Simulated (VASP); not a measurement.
The system is AlP.

```
Al P
1.0
     0.00000    2.73926    2.73926
     2.73926    0.00000    2.73926
     2.73926    2.73926    0.00000
Al P
1 1
Direct
  0.00000 0.00000 0.00000
  0.25000 0.25000 0.25000
```

Base run:

| Property | Result |
| --- | --- |
| Program | VASP 6.6.1 |
| Functional | HSE06 |
| Potentials or basis | VASP PAW PBE potentials, release 64 (Al, P) |
| Cutoff | 400 eV |
| k mesh | 6 × 6 × 6 |
| Occupations | gaussian, width 0.01 eV |
| Spin | no spin polarisation |

Its results: band gap on the k mesh 2.29 eV (least direct gap 4.13 eV); pressure -0.4 GPa.

Question: The run is repeated on the same cell with these changes: functional from HSE06 to r2SCAN; cutoff from 400 eV to 550 eV; k mesh from 6 × 6 × 6 to 8 × 8 × 8. What comes out?

Answer: Band gap on the k mesh 1.93 eV (least direct gap 3.91 eV); pressure -0.3 GPa.

Several settings changed at once.

Caveats: the PAW data sets were made with another functional, which shifts forces and pressure a little.

A k mesh can miss the band edges.

Wall time of the runs with 2 atoms in the input: r2SCAN single point, 56 s; HSE06 single point, 5.9 min. They ran on one MPI rank of Intel Xeon Platinum 8375C (Ice Lake). Launch command: `mpirun -np 1 vasp_std > vasp.out`. The times give a sense of scale, and aren't a controlled comparison. The hosts were shared, so the times are rough.
